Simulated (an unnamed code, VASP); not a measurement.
**Two plane-wave programs on ZnSe**

```
Zn Se
1.0
     2.81877    2.81877    0.00000
    -2.81877    2.81877    0.00000
     0.00000    2.81877    2.84893
Zn Se
1 1
Direct
  0.00000 0.00000 0.00000
  0.75000 0.25000 0.50000
```

Change from the starting cell: film at in-plane strain -0.005.

Alike in both runs: task single point; functional r2SCAN; k mesh 8 × 8 × 8; no spin polarisation.

|  | VASP | unnamed code |
| --- | --- | --- |
| version | VASP 6.6.1 | unnamed code |
| potentials or method | VASP PAW PBE potentials, release 64 (Zn, Se) | PAW with the unnamed code's default frozen-core files, scalar-relativistic |
| plane-wave cutoff (eV) | 520 | 500 |
| occupations | gaussian, width 0.01 eV | fixed |
| valence electrons in the cell | 18 | 28 |

|  | VASP | unnamed code | unnamed code less VASP |
| --- | --- | --- | --- |
| gap on the k mesh at the Fermi level (eV) | 1.88 | 1.87 | -0.004 |
| pressure (GPa) | 0.4 | 0.3 | -0.10 |
| traceless stress, the component that is largest in VASP (GPa) | -0.28 | -0.27 | +0.014 |

VASP's potentials were made for PBE, not for r2SCAN. VASP's potentials hold 18 valence electrons a cell and the unnamed code's 28, so a difference there can come from the potentials and not from the codes.

Cost of the runs:

- unnamed code: 6.6 s of wall time on 1 thread of an Intel Xeon 6975P-C (Granite Rapids), started by `dft run input.yaml --threads 1 --pin off --max-ram 3072MiB --backend cpu --events-out ev --progress --plain --runs-dir out`.

Each run was timed once on a host shared with other jobs, which can slow it. A time includes anything else that the run computed. The unnamed code was a development build.
